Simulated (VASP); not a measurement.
# Al3In (Fm-3m) in VASP: notebook

Runs on Al3In. Level: PBE. Tasks: single point.

All numbers are computed with VASP 6.6.1; they aren't measurements. Logs are shortened: lines on timing, memory, paths and dates and some standing lists are left out, and cuts for length are marked.

### 1 The cell of the first run

Symmetry: Fm-3m, No. 225, cubic system. Conventional cell: a = 6.825 Å, b = 6.825 Å, c = 6.825 Å, α = 90.00°, β = 90.00°, γ = 90.00°. Within 3.9 Å of Al (site symmetry -43m) lie 10 Al at 2.96 to 3.41 Å and 4 In at 2.96 Å. Within 3.9 Å of Al (site symmetry m-3m) lie 8 Al at 2.96 Å and 6 In at 3.41 Å. Within 3.9 Å of In (site symmetry m-3m) lie 14 Al at 2.96 to 3.41 Å.

The cell was generated, and may not be a known phase.

### 2 Single point, PBE

Contents of INCAR:

```
SYSTEM = Al3In
  PREC = Accurate
  ENCUT = 500
  EDIFF = 1E-6
  ISMEAR = 0
  SIGMA = 0.1
  LREAL = .FALSE.
  LASPH = .TRUE.
  NELM = 120
  ALGO = Normal
  ISIF = 2
  LWAVE = .FALSE.
  LCHARG = .FALSE.
  GGA = PE
  NBANDS = 19
  GGA_COMPAT = .FALSE.
```

Contents of KPOINTS:

```
regular mesh
0
G
  12 12 12
  0 0 0
```

Contents of POSCAR:

```
Al3In
1.0
    0.0000000000      3.4124556289      3.4124556289
    3.4124556289      0.0000000000      3.4124556289
    3.4124556289      3.4124556289      0.0000000000
Al In
3 1
Direct
    0.2500000000      0.2500000000      0.2500000000
    0.7500000000      0.7500000000      0.7500000000
    0.0000000000      0.0000000000      0.0000000000
    0.5000000000      0.5000000000      0.5000000000
```

Potentials or basis: VASP PAW PBE potentials, release 64 (Al, In_d).

Started as:

```
$ cat potpaw_PBE.64/Al/POTCAR potpaw_PBE.64/In_d/POTCAR > POTCAR
$ mpirun -np 1 vasp_std > vasp.out
```

OUTCAR:

```text
SYSTEM = Al3In
   PREC = Accurate
   ENCUT = 500
   EDIFF = 1E-6
   ISMEAR = 0
   LREAL = .FALSE.
   LASPH = .TRUE.
   NELM = 120
   ISIF = 2
   GGA = PE

 ion  position               nearest neighbor table
   1  0.250  0.250  0.250-   3 2.96   3 2.96   3 2.96   3 2.96   4 2.96   4 2.96   4 2.96   4 2.96

   2  0.750  0.750  0.750-   4 2.96   4 2.96   4 2.96   3 2.96   4 2.96   3 2.96   3 2.96   3 2.96

   3  0.000  0.000  0.000-   2 2.96   2 2.96   2 2.96   1 2.96   2 2.96   1 2.96   1 2.96   1 2.96
                             4 3.41   4 3.41   4 3.41   4 3.41   4 3.41   4 3.41
   4  0.500  0.500  0.500-   1 2.96   1 2.96   1 2.96   1 2.96   2 2.96   2 2.96   2 2.96   2 2.96
                             3 3.41   3 3.41   3 3.41   3 3.41   3 3.41   3 3.41

  LATTYP: Found a face centered cubic cell.
 ALAT       =     6.8249112578

  Lattice vectors:

 A1 = (   0.0000000000,   3.4124556289,   3.4124556289)
 A2 = (   3.4124556289,   0.0000000000,   3.4124556289)
 A3 = (   3.4124556289,   3.4124556289,   0.0000000000)

Analysis of symmetry for initial positions (statically):
=====================================================================
 Subroutine PRICEL returns:
 Original cell was already a primitive cell.

 Routine SETGRP: Setting up the symmetry group for a
 face centered cubic supercell.

 Subroutine GETGRP returns: Found 48 space group operations
 (whereof 48 operations were pure point group operations)
 out of a pool of 48 trial point group operations.

The static configuration has the point symmetry O_h .

Analysis of symmetry for dynamics (positions and initial velocities):
=====================================================================
 Subroutine PRICEL returns:
 Original cell was already a primitive cell.

 Routine SETGRP: Setting up the symmetry group for a
 face centered cubic supercell.

 Subroutine GETGRP returns: Found 48 space group operations
 (whereof 48 operations were pure point group operations)
 out of a pool of 48 trial point group operations.

The dynamic configuration has the point symmetry O_h .

 Subroutine INISYM returns: Found 48 space group operations
 (whereof 48 operations are pure point group operations),
 and found     1 'primitive' translations

----------------------------------------------------------------------------------------

                                     Primitive cell

  volume of cell :      79.4751

  direct lattice vectors                    reciprocal lattice vectors
[... 86 lines left out ...]
   LNONCOLLINEAR =      F non collinear calculations
   LSORBIT =      F    spin-orbit coupling
   LASPH  =      T    aspherical Exc in radial PAW
   ENCUT  =  500.0 eV  36.75 Ry    6.06 a.u.   8.80  8.80  8.80*2*pi/ulx,y,z
   NELM   =    120;   NELMIN=  2; NELMDL= -5     # of ELM steps
   EDIFF  = 0.1E-05   stopping-criterion for ELM
   LREAL  =      F    real-space projection
[... 7 lines left out ...]
   TEBEG  =    0.0;   TEEND  =   0.0 temperature during run
   PSTRESS=    0.0 pullay stress
   NELECT =      22.0000    total number of electrons
   NUPDOWN=      -1.0000    fix difference up-down
   EMIN   =  10.00;   EMAX   =-10.00  energy-range for DOS
   EFERMI =   0.00;   METHOD = LEGACY
   ISMEAR =     0;   SIGMA  =   0.10  broadening in eV -4-tet -1-fermi 0-gaus
   EFERMI_NEDOS =   21; number of points for ismear=-14 and -15
   IALGO  =     38    algorithm
   IMIX   =      4    mixing-type and parameters
     AMIX     =   0.40;   BMIX     =  1.00
     AMIX_MAG =   1.60;   BMIX_MAG =  1.00
  volume/ion in A,a.u.               =      19.87       134.08
  Fermi-wavevector in a.u.,A,eV,Ry     =   1.066937  2.016218 15.488250  1.138354
  Thomas-Fermi vector in A             =   2.202537
   LORBIT       =      0    0 simple, 1 ext, 2 COOP (PROOUT), +10 PAW based schemes
   GGA     = PE    functional components
   LHFCALC =     F    Hartree Fock is set to
   AEXX    =    0.0000 exact exchange contribution
   IVDW    =     0    specifies the selected vdW correction
   LEPSILON=     F    determine dielectric tensor
   LRPA    =     F    only Hartree local field effects (RPA)
 non-spin polarized calculation
 Gauss-broadening in eV      SIGMA  =   0.10
  energy-cutoff  :      500.00
  volume of cell :       79.48
 maximum number of plane-waves:      2044
   NGX = 17   NGY = 17   NGZ = 17

 number of electron      21.9999991 magnetization

 Free energy of the ion-electron system (eV)
  ---------------------------------------------------
  ext. energy  EPLUGINS =         0.00000000
  ---------------------------------------------------
  free energy    TOTEN  =       -12.92676022 eV

  energy without entropy =      -12.91500113  energy(sigma->0) =      -12.92088068

 E-fermi :   7.4170     XC(G=0): -10.0717

 val. band max:        7.4163084266   @ k =   0.2500   0.0833   0.0000
 cond. band min:       7.4269267748   @ k =  -0.2500   0.1667   0.0000
 fundamental gap:      0.0106183482
 Fermi energy:         7.4169871810

 k-point     1 :       0.0000    0.0000    0.0000
  band No.  band energies     occupation
      1      -7.1969      2.00000
      2      -7.1969      2.00000
      3      -7.1969      2.00000
      4      -7.1325      2.00000
      5      -7.1325      2.00000
      6      -2.9443      2.00000
[... 505 lines left out ...]
      6      -0.5248      2.00000
[... 11 lines left out ...]
     18      14.2707      0.00000
     19      14.5294      0.00000

 [... further k-points ...]

------------------------ aborting loop because EDIFF is reached ----------------------------------------

  FORCE on cell =-STRESS in cart. coord.  units (eV):
  Direction    XX          YY          ZZ          XY          YZ          ZX
  --------------------------------------------------------------------------------------
  -------------------------------------------------------------------------------------
  Total        0.0075738      0.0075738      0.0075738      0.0000000      0.0000000     -0.0000000
  in kB        0.1526839      0.1526839      0.1526839      0.0000000      0.0000000     -0.0000000
  external PRESSURE =       0.1526839 kB  Pullay stress =       0.0000000 kB

 VOLUME and BASIS-vectors are now :
 -----------------------------------------------------------------------------
  energy-cutoff  :      500.00
  volume of cell :       79.48
      direct lattice vectors                 reciprocal lattice vectors
     0.000000000  3.412455629  3.412455629    -0.146522052  0.146522052  0.146522052
     3.412455629  0.000000000  3.412455629     0.146522052 -0.146522052  0.146522052
     3.412455629  3.412455629  0.000000000     0.146522052  0.146522052 -0.146522052

 POSITION                                       TOTAL-FORCE (eV/Angst)
 -----------------------------------------------------------------------------------
      1.70623      1.70623      1.70623        -0.000000     -0.000000     -0.000000
      5.11868      5.11868      5.11868         0.000000      0.000000      0.000000
      0.00000      0.00000      0.00000         0.000000      0.000000      0.000000
      3.41246      3.41246      3.41246         0.000000      0.000000      0.000000
 -----------------------------------------------------------------------------------
    total drift:                                0.000000      0.000000      0.000000

  FREE ENERGIE OF THE ION-ELECTRON SYSTEM (eV)
  ---------------------------------------------------
  free  energy   TOTEN  =       -12.9267602227 eV

  energy  without entropy=      -12.9150011319  energy(sigma->0) =      -12.92088068
```

Wall time 85 s (1 thread of Intel Xeon 8481C, shared host); peak memory 0.26 GiB.

Results:

| Property | Result |
| --- | --- |
| Free energy | -12.9268 eV |
| Pressure | 0.0 GPa |
| Band gap on the k mesh | zero (bands 11 and 12 overlap by 2.34 eV) |

Caveat: spin-orbit coupling is left out, which moves the levels of the heavy elements.

### 3 Single point, PBE

This run uses another cell than the first one, of 18.21 Å³/atom.

Contents of INCAR:

```
SYSTEM = Al3In
PREC     = Accurate       ! precision mode
ENCUT    = 500            ! plane-wave cutoff, eV
EDIFF    = 1E-6           ! SCF threshold, eV
ISMEAR   = 0              ! smearing method
SIGMA    = 0.1            ! smearing width, eV
LREAL    = .False.        ! projectors in reciprocal space
LASPH    = .True.         ! aspherical terms in the spheres
NELM     = 120            ! most SCF steps
ALGO     = Normal         ! electronic algorithm
ISIF     = 2              ! what is computed and relaxed
LWAVE    = .False.        ! write WAVECAR
LCHARG   = .True.         ! write CHGCAR
GGA      = PE             ! functional
LELF     = .True.         ! ELF
LVHAR    = .True.       
NBANDS   = 19             ! bands
GGA_COMPAT= .False.
```

Contents of KPOINTS:

```
Automatic mesh
0
Gamma
  4 4 4
  0 0 0
```

Contents of POSCAR:

```
Al3In
1.0
    0.0000000000      3.3147188100      3.3147188100
    3.3147188100      0.0000000000      3.3147188100
    3.3147188100      3.3147188100      0.0000000000
Al In
3 1
Direct
    0.2500000000      0.2500000000      0.2500000000
    0.7500000000      0.7500000000      0.7500000000
    0.0000000000      0.0000000000      0.0000000000
    0.5000000000      0.5000000000      0.5000000000
```

Potentials or basis: VASP PAW PBE potentials, release 64 (Al, In_d).

Started as:

```
$ cat potpaw_PBE.64/Al/POTCAR potpaw_PBE.64/In_d/POTCAR > POTCAR
$ mpirun -np 1 vasp_std > vasp.out
```

It took 15 s on 1 thread of Intel Xeon 8481C, shared host; peak memory 0.2 GiB.

It converged, with:

```
Free energy            : -12.5941 eV
Pressure               : 6.3 GPa
Band gap on the k mesh : zero (bands 11 and 12 overlap by 2.29 eV)
```

Levels at points of the mesh, in eV from the Fermi level:
| k point | band 8 | band 9 | band 10 | band 11 | band 12 | band 13 | band 14 | band 15 |
| --- | --- | --- | --- | --- | --- | --- | --- | --- |
| (0.00, 0.00, 0.00) | -0.99 | -0.99 | -0.54 | -0.54 | -0.54 | -0.54 | -0.41 | 1.53 |
| (0.50, 0.00, 0.00) | -1.84 | -1.84 | -1.47 | -1.47 | -1.46 | -1.24 | 4.53 | 4.53 |
| (0.50, 0.50, 0.00) | -4.27 | -4.27 | -4.07 | -3.60 | 4.75 | 4.75 | 4.85 | 4.85 |

Caveat: the k points lie up to 0.41 Å⁻¹ apart, too coarse for converged energies and pressures of a metal; spin-orbit coupling is left out, which moves the levels of the heavy elements.

The gap in the log of VASP goes by the Fermi energy; the results here count the filled bands.